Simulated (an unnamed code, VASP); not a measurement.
Be2C in VASP and in the unnamed code

```
CELL_PARAMETERS angstrom
0.00000 2.12267 2.12267
2.12267 0.00000 2.12267
2.12267 2.12267 0.00000
ATOMIC_POSITIONS crystal
Be 0.25000 0.25000 0.25000
Be 0.75000 0.75000 0.75000
C 0.00000 0.00000 0.00000
```

Alike in both runs: task single point; functional PBE; dispersion D3(BJ); k mesh 10 × 10 × 10; occupations gaussian, width 0.05 eV; no spin polarisation.

|  | VASP | unnamed code |
| --- | --- | --- |
| version | VASP 6.6.1 | unnamed code |
| potentials or method | VASP PAW PBE potentials, release 64 (Be, C) | scalar-relativistic, plane waves, PAW |
| plane-wave cutoff (eV) | 600 | 420 |
| valence electrons in the cell | 8 | 8 |

The unnamed code gave:

- gap on the k mesh at the Fermi level (eV): 1.19
- least direct gap on the mesh (eV): 4.25
- pressure (GPa): 4.5

Estimate VASP's values.

gap on the k mesh at the Fermi level (eV): 1.18; least direct gap on the mesh (eV): 4.24; pressure (GPa): 4.8.

Cost of the runs:

- unnamed code: 0.38 s of wall time on 4 threads of an Arm Neoverse V1, started by `dft run input.yaml --threads 4 --pin off --max-ram 8192MiB --backend cpu --events-out ev --progress --plain --runs-dir out`.

Each run was timed once on a shared host, so it is rough. A time includes anything else that the run computed. The unnamed code was a development build.
